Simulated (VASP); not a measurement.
# LiF (Fm-3m) in VASP: further runs, part 2 of 2

VASP 6.6.1.

## Step 4: Single point, r2SCAN

This run uses another cell than the first one, of 7.94 Å³/atom.

POSCAR

```
LiF
1.0
    0.0000000000      1.9948982519      1.9948982519
    1.9948982519      0.0000000000      1.9948982519
    1.9948982519      1.9948982519      0.0000000000
Li F
1 1
Direct
    0.0000000000      0.0000000000      0.0000000000
    0.5000000000      0.5000000000      0.5000000000
```

INCAR.step1

```
SYSTEM = LiF
PREC     = Accurate       ! precision mode
ENCUT    = 830            ! plane-wave cutoff, eV
ISMEAR   = -1             ! smearing method
SIGMA    = 0.05           ! smearing width, eV
LREAL    = .FALSE.        ! projectors in reciprocal space
LASPH    = .TRUE.         ! aspherical terms in the spheres
NELM     = 120            ! most SCF steps
NBANDS   = 12             ! bands
GGA      = PE             ! functional
ALGO     = Normal         ! electronic algorithm
EDIFF    = 1E-5           ! SCF threshold, eV
LWAVE    = .TRUE.         ! write WAVECAR
LCHARG   = .FALSE.        ! write CHGCAR
GGA_COMPAT= .FALSE.
```

INCAR.step2

```
SYSTEM = LiF
PREC     = Accurate       ! precision mode
ENCUT    = 830            ! plane-wave cutoff, eV
EDIFF    = 1E-6           ! SCF threshold, eV
ISMEAR   = -1             ! smearing method
SIGMA    = 0.05           ! smearing width, eV
LREAL    = .FALSE.        ! projectors in reciprocal space
LASPH    = .TRUE.         ! aspherical terms in the spheres
NELM     = 120            ! most SCF steps
ALGO     = Normal         ! electronic algorithm
ISIF     = 2              ! what is computed and relaxed
LWAVE    = .FALSE.        ! write WAVECAR
LCHARG   = .FALSE.        ! write CHGCAR
METAGGA  = R2SCAN         ! meta-GGA
LMIXTAU  = .TRUE.       
NBANDS   = 12             ! bands
ISTART   = 1            
GGA_COMPAT= .FALSE.
```

KPOINTS

```
regular mesh
0
G
  14 14 14
  0 0 0
```

Potentials or basis: VASP PAW PBE potentials, release 64 (Li_sv, F).

On the command line:

```
$ cat potpaw_PBE.64/Li_sv/POTCAR potpaw_PBE.64/F/POTCAR > POTCAR
$ cp INCAR.step1 INCAR
$ mpirun -np 1 vasp_std > vasp.out
$ cp INCAR.step2 INCAR
$ mpirun -np 1 vasp_std > vasp.out
```

OUTCAR:

```text
SYSTEM = LiF
   PREC = Accurate
   ENCUT = 830
   EDIFF = 1E-6
   ISMEAR = -1
   LREAL = .FALSE.
   LASPH = .TRUE.
   NELM = 120
   ISIF = 2
   METAGGA = R2SCAN
   ISTART = 1

 ion  position               nearest neighbor table
   1  0.000  0.000  0.000-   2 1.99   2 1.99   2 1.99   2 1.99   2 1.99   2 1.99
   2  0.500  0.500  0.500-   1 1.99   1 1.99   1 1.99   1 1.99   1 1.99   1 1.99

  LATTYP: Found a face centered cubic cell.
 ALAT       =     3.9897965038

  Lattice vectors:

 A1 = (   0.0000000000,   1.9948982519,   1.9948982519)
 A2 = (   1.9948982519,   0.0000000000,   1.9948982519)
 A3 = (   1.9948982519,   1.9948982519,   0.0000000000)

Analysis of symmetry for initial positions (statically):
=====================================================================
 Subroutine PRICEL returns:
 Original cell was already a primitive cell.

 Routine SETGRP: Setting up the symmetry group for a
 face centered cubic supercell.

 Subroutine GETGRP returns: Found 48 space group operations
 (whereof 48 operations were pure point group operations)
 out of a pool of 48 trial point group operations.

The static configuration has the point symmetry O_h .

Analysis of symmetry for dynamics (positions and initial velocities):
=====================================================================
 Subroutine PRICEL returns:
 Original cell was already a primitive cell.

 Routine SETGRP: Setting up the symmetry group for a
 face centered cubic supercell.

 Subroutine GETGRP returns: Found 48 space group operations
 (whereof 48 operations were pure point group operations)
 out of a pool of 48 trial point group operations.

The dynamic configuration has the point symmetry O_h .

 Subroutine INISYM returns: Found 48 space group operations
 (whereof 48 operations are pure point group operations),
 and found     1 'primitive' translations

----------------------------------------------------------------------------------------

                                     Primitive cell

  volume of cell :      15.8779

  direct lattice vectors                    reciprocal lattice vectors
     0.000000000  1.994898252  1.994898252    -0.250639349  0.250639349  0.250639349
     1.994898252  0.000000000  1.994898252     0.250639349 -0.250639349  0.250639349
     1.994898252  1.994898252  0.000000000     0.250639349  0.250639349 -0.250639349

  length of vectors
     2.821212163  2.821212163  2.821212163     0.434120088  0.434120088  0.434120088

  position of ions in fractional coordinates (direct lattice)
     0.000000000  0.000000000  0.000000000
     0.500000000  0.500000000  0.500000000

  ion indices of the primitive-cell ions
   primitive index   ion index
                 1           1
                 2           2

----------------------------------------------------------------------------------------

 KPOINTS: regular mesh

Automatic generation of k-mesh.
 Grid dimensions read from file:
 generate k-points for:   14   14   14

 Generating k-lattice:

[... 21 lines left out ...]
  0.214286  0.000000  0.000000      8.000000
  0.285714  0.000000  0.000000      8.000000
  0.357143  0.000000  0.000000      8.000000
[... 16 lines left out ...]
  0.214286  0.142857  0.000000     24.000000
  0.285714  0.142857  0.000000     24.000000
 [... further k-points ...]
   k-points           NKPTS =    104   k-points in BZ     NKDIM =    104   number of bands    NBANDS=     12
   number of dos      NEDOS =    301   number of ions     NIONS =      2
   total plane-waves  NPLWV =  21952
   dimension x,y,z NGX =    28 NGY =   28 NGZ =   28
   dimension x,y,z NGXF=    56 NGYF=   56 NGZF=   56
   ions per type =               1   1
   NGX,Y,Z   is equivalent  to a cutoff of  16.50, 16.50, 16.50 a.u.
   NGXF,Y,Z  is equivalent  to a cutoff of  33.00, 33.00, 33.00 a.u.
 SYSTEM =  LiF
   PREC   = accura    normal or accurate (medium, high low for compatibility)
   ISTART =      1    job   : 0-new  1-cont  2-samecut
   ICHARG =      0    charge: 1-file 2-atom 10-const
   ISPIN  =      1    spin polarized calculation?
   LNONCOLLINEAR =      F non collinear calculations
   LSORBIT =      F    spin-orbit coupling
   LASPH  =      T    aspherical Exc in radial PAW
   ENCUT  =  830.0 eV  61.00 Ry    7.81 a.u.   6.63  6.63  6.63*2*pi/ulx,y,z
   NELM   =    120;   NELMIN=  2; NELMDL=  0     # of ELM steps
   EDIFF  = 0.1E-05   stopping-criterion for ELM
   LREAL  =      F    real-space projection
   EDIFFG = 0.1E-04   stopping-criterion for IOM
   NSW    =      0    number of steps for IOM
   IBRION =     -1    ionic relax: 0-MD 1-quasi-New 2-CG
   NFREE  =      0    steps in history (QN), initial steepest desc. (CG)
   ISIF   =      2    stress and relaxation
   ISYM   =      2    0-nonsym 1-usesym 2-fastsym
   POTIM  = 0.5000    time-step for ionic-motion
   TEBEG  =    0.0;   TEEND  =   0.0 temperature during run
   PSTRESS=    0.0 pullay stress
   NELECT =      10.0000    total number of electrons
   NUPDOWN=      -1.0000    fix difference up-down
   EMIN   =  10.00;   EMAX   =-10.00  energy-range for DOS
   EFERMI =   0.00;   METHOD = LEGACY
   ISMEAR =    -1;   SIGMA  =   0.05  broadening in eV -4-tet -1-fermi 0-gaus
   EFERMI_NEDOS =   21; number of points for ismear=-14 and -15
   IALGO  =     38    algorithm
   IMIX   =      4    mixing-type and parameters
     AMIX     =   0.40;   BMIX     =  1.00
     AMIX_MAG =   1.60;   BMIX_MAG =  1.00
  volume/ion in A,a.u.               =       7.94        53.57
  Fermi-wavevector in a.u.,A,eV,Ry     =   1.403279  2.651813 26.792490  1.969192
  Thomas-Fermi vector in A             =   2.525957
   LORBIT       =      0    0 simple, 1 ext, 2 COOP (PROOUT), +10 PAW based schemes
   METAGGA = R2SCAN    functional components
   LHFCALC =     F    Hartree Fock is set to
   AEXX    =    0.0000 exact exchange contribution
   IVDW    =     0    specifies the selected vdW correction
   LEPSILON=     F    determine dielectric tensor
   LRPA    =     F    only Hartree local field effects (RPA)
 non-spin polarized calculation
  energy-cutoff  :      830.00
  volume of cell :       15.88
 maximum number of plane-waves:       886
   NGX = 13   NGY = 13   NGZ = 13

 number of electron      10.0000004 magnetization

 Free energy of the ion-electron system (eV)
  ---------------------------------------------------
  ext. energy  EPLUGINS =         0.00000000
  ---------------------------------------------------
  free energy    TOTEN  =       -11.90754778 eV

  energy without entropy =      -11.90754778  energy(sigma->0) =      -11.90754778

 E-fermi :  -0.2448     XC(G=0): -10.6963

 val. band max:       -1.4792882844   @ k =   0.0000   0.0000   0.0000
 cond. band min:       9.0611512815   @ k =   0.0000   0.0000   0.0000
 fundamental gap:     10.5404395659
 Fermi energy:        -0.2448222688

 k-point     1 :       0.0000    0.0000    0.0000
  band No.  band energies     occupation
      1     -43.4633      2.00000
      2     -22.6521      2.00000
      3      -1.4793      2.00000
      4      -1.4793      2.00000
      5      -1.4793      2.00000
      6       9.0612      0.00000
      7      24.3066      0.00000
      8      24.3066      0.00000
      9      24.3066      0.00000
     10      24.9748      0.00000
     11      24.9748      0.00000
     12      24.9748      0.00000
[... 331 lines left out ...]
 k-point    24 :       0.2857    0.1429    0.0000
  band No.  band energies     occupation
      1     -43.4255      2.00000
      2     -22.3881      2.00000
      3      -2.8829      2.00000
      4      -1.8574      2.00000
      5      -1.8314      2.00000
      6      10.8412      0.00000
      7      17.8958      0.00000
      8      20.6094      0.00000
      9      20.9055      0.00000
     10      23.6090      0.00000
     11      30.9524      0.00000
     12      31.0710      0.00000

 [... further k-points ...]

------------------------ aborting loop because EDIFF is reached ----------------------------------------

  FORCE on cell =-STRESS in cart. coord.  units (eV):
  Direction    XX          YY          ZZ          XY          YZ          ZX
  --------------------------------------------------------------------------------------
  -------------------------------------------------------------------------------------
  Total       -0.0335990     -0.0335990     -0.0335990      0.0000000      0.0000000     -0.0000000
  in kB       -3.3903560     -3.3903560     -3.3903560      0.0000000      0.0000000     -0.0000000
  external PRESSURE =      -3.3903560 kB  Pullay stress =       0.0000000 kB

 VOLUME and BASIS-vectors are now :
 -----------------------------------------------------------------------------
  energy-cutoff  :      830.00
  volume of cell :       15.88
      direct lattice vectors                 reciprocal lattice vectors
     0.000000000  1.994898252  1.994898252    -0.250639349  0.250639349  0.250639349
     1.994898252  0.000000000  1.994898252     0.250639349 -0.250639349  0.250639349
     1.994898252  1.994898252  0.000000000     0.250639349  0.250639349 -0.250639349

 POSITION                                       TOTAL-FORCE (eV/Angst)
 -----------------------------------------------------------------------------------
      0.00000      0.00000      0.00000        -0.000000      0.000000      0.000000
      1.99490      1.99490      1.99490         0.000000     -0.000000     -0.000000
 -----------------------------------------------------------------------------------
    total drift:                                0.000000      0.000000      0.000000

  FREE ENERGIE OF THE ION-ELECTRON SYSTEM (eV)
  ---------------------------------------------------
  free  energy   TOTEN  =       -11.9075477850 eV

  energy  without entropy=      -11.9075477850  energy(sigma->0) =      -11.90754778
```

Wall time 2.8 min (1 thread of Intel Xeon 8481C, shared host); peak memory 0.18 GiB.

Results:

```
Free energy            : -11.9075 eV
Pressure               : -0.3 GPa
Band gap on the k mesh : 10.54 eV
```

Caveat: the PAW data sets were made with another functional, which shifts forces and pressure a little.

## Step 5: Overview

```csv
cell,k mesh,smearing,gap on the mesh (eV),pressure (GPa)
"a = 2.835 Å, angles 60.0°, 2 atoms",10 × 10 × 10,gaussian 0.01 eV,10.39,-1.4
"a = 2.807 Å, angles 60.0°, 2 atoms",10 × 10 × 10,gaussian 0.01 eV,10.70,0.7
"a = 2.821 Å, angles 60.0°, 2 atoms",14 × 14 × 14,fermi-dirac 0.05 eV,10.54,-0.3
```

Alike in all rows: task single point; level r2SCAN; potentials or basis VASP PAW PBE potentials, release 64 (Li_sv, F); no spin polarisation; cutoff (eV) 830.

Caveats: the PAW data sets were made with another functional, which shifts forces and pressure a little.

Absolute energies hang on the potentials; compare differences alone.
